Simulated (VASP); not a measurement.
Set up this calculation in VASP 6.6.1, as the native input.

| Property | Result |
| --- | --- |
| Task | single point |
| Functional | LDA |
| Potentials or basis | VASP PAW LDA potentials, release 64 (Ce, O) |
| Cutoff | 600 eV |
| k mesh | 7 × 7 × 7 |
| Occupations | gaussian, width 0.05 eV |
| Spin | no spin polarisation |
| Hubbard terms | Ce f U = 2.0 eV |
| Dipole correction | no |
| Further INCAR settings | ALGO = Normal; EDIFF = 1e-06; NBANDS = 16 |

The structure of CeO lies in POSCAR:

```
CeO
1.0
    0.0000000000      2.4259607300      2.4259607300
    2.4259607300      0.0000000000      2.4259607300
    2.4259607300      2.4259607300      0.0000000000
Ce O
1 1
Direct
    0.5000000000      0.5000000000      0.5000000000
    0.0000000000      0.0000000000      0.0000000000
```

These files were run (other wordings do the same):

INCAR

```
SYSTEM = CeO
ALGO = Normal
EDIFF = 1E-6
ENCUT = 600
GGA = CA
GGA_COMPAT = .False.
ISIF = 2
ISMEAR = 0
LASPH = .True.
LCHARG = .False.
LDAU = .True.
LDAUJ = 0 0
LDAUL = 3 -1
LDAUPRINT = 1
LDAUTYPE = 2
LDAUU = 2 0
LMAXMIX = 6
LREAL = .False.
LWAVE = .False.
NBANDS = 16
NELM = 200
PREC = Accurate
SIGMA = 0.05
```

KPOINTS

```
k-points
0
Gamma
  7 7 7
  0 0 0
```

Potentials or basis: VASP PAW LDA potentials, release 64 (Ce, O).

Command:

```console
$ cat potpaw_LDA.64/Ce/POTCAR potpaw_LDA.64/O/POTCAR > POTCAR
$ mpirun -np 1 vasp_std > vasp.out
```

Results of the run:

```
Pressure               : 5.1 GPa
Band gap on the k mesh : zero (bands 9 and 10 overlap by 0.04 eV)
```

Caveat: the cell stands under pressure; spin-orbit coupling is left out, which moves the levels of the heavy elements; the run has no spin polarisation; U without spin polarisation on a metal has little footing.

It took 18 s on 1 thread of Intel Xeon 8481C (shared host), peak memory 0.16 GiB.
